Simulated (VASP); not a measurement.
Here is a VASP 6.6.1 calculation.

File INCAR:

```
  ALGO = Normal
  EDIFF = 1E-6
  EDIFFG = -0.01
  ENCUT = 600
  GGA = PE
  IBRION = 2
  ISIF = 3
  ISMEAR = 0
  LASPH = True
  LCHARG = False
  LREAL = False
  LWAVE = False
  NELM = 80
  NSW = 100
  PREC = Accurate
  SIGMA = 0.02
```

KPOINTS

```
k-points
0
Gamma
  8 8 8
```

POSCAR

```
BP
1.0
   -3.1515092215      3.1515092215      2.6613773540
    3.1515092215     -3.1515092215      2.6613773540
    3.1515092215      3.1515092215     -2.6613773540
B P
4 4
Direct
    0.5388787224      0.0388787224      0.2055781179
    0.8333006044      0.3333006044      0.7944218821
    0.0388787224      0.8333006044      0.5000000000
    0.3333006044      0.5388787224      0.5000000000
    0.6646626595      0.4631580137      0.5000000000
    0.9631580137      0.1646626595      0.5000000000
    0.1646626595      0.6646626595      0.2015046459
    0.4631580137      0.9631580137      0.7984953541
```

Potentials or basis: VASP PAW PBE potentials, release 64 (B, P).

Command:

```sh
$ cat potpaw_PBE.64/B/POTCAR potpaw_PBE.64/P/POTCAR > POTCAR
$ mpirun -np 1 vasp_std > vasp.out
```

(1) Estimate the band gap on the k mesh.

Results:

(1) 1.24 eV (least direct gap 1.59 eV).

The PBE cell relaxation behind this (8 atoms in its input) took 5.4 min of wall time on one MPI rank of virtual AMD Turin. The host was shared with other jobs, which can slow a run.
